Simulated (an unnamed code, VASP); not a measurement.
**B2Pb2O in VASP and in the unnamed code**

```
CELL_PARAMETERS angstrom
3.07017 0.00000 0.00000
0.00000 3.07017 0.00000
0.00000 0.00000 8.14722
ATOMIC_POSITIONS crystal
B 0.50000 0.00000 0.50000
B 0.00000 0.50000 0.50000
Pb 0.50000 0.50000 0.79861
Pb 0.50000 0.50000 0.20139
O 0.00000 0.00000 0.00000
```

Change from the starting cell: species swapped into the BaAs2Pd2 type (P4/mmm, No. 123).

Alike in both runs: functional PBE; k mesh 6 × 6 × 2; occupations gaussian, width 0.1 eV; no spin polarisation.

The unnamed code relaxed the structure, and its values are those at the end. VASP's run is a single point on that final structure, the one shown.

```csv
,VASP,unnamed code
version,VASP 6.6.1,unnamed code
potentials or method,"VASP PAW PBE potentials, release 64 (B, Pb_d, O)","scalar-relativistic, plane waves, PAW"
plane-wave cutoff (eV),520,420
valence electrons in the cell,40,40
```

|  | VASP | unnamed code | unnamed code less VASP |
| --- | --- | --- | --- |
| gap on the k mesh at the Fermi level (eV) | none | none | - |
| pressure (GPa) | -0.2 | -0.1 | +0.06 |

A gap of «none» marks a metal or a gap that the smearing closes. The functional is the same, so the differences come from potentials, cutoffs and numerics.

The k mesh is coarse, so the values compare programs but aren't converged. Spin-orbit coupling is off throughout.

Run times:

- unnamed code: 14 s of wall time on 1 thread of an Arm Neoverse V1, started by `dft run input.yaml --threads 1 --pin off --max-ram 2048MiB --backend cpu --events-out ev --progress --plain --runs-dir out`.

Each time is that of a single run on a host shared with other jobs, which can slow it. The unnamed code's time covers its whole relaxation, of 5 steps. The unnamed code was a development build.
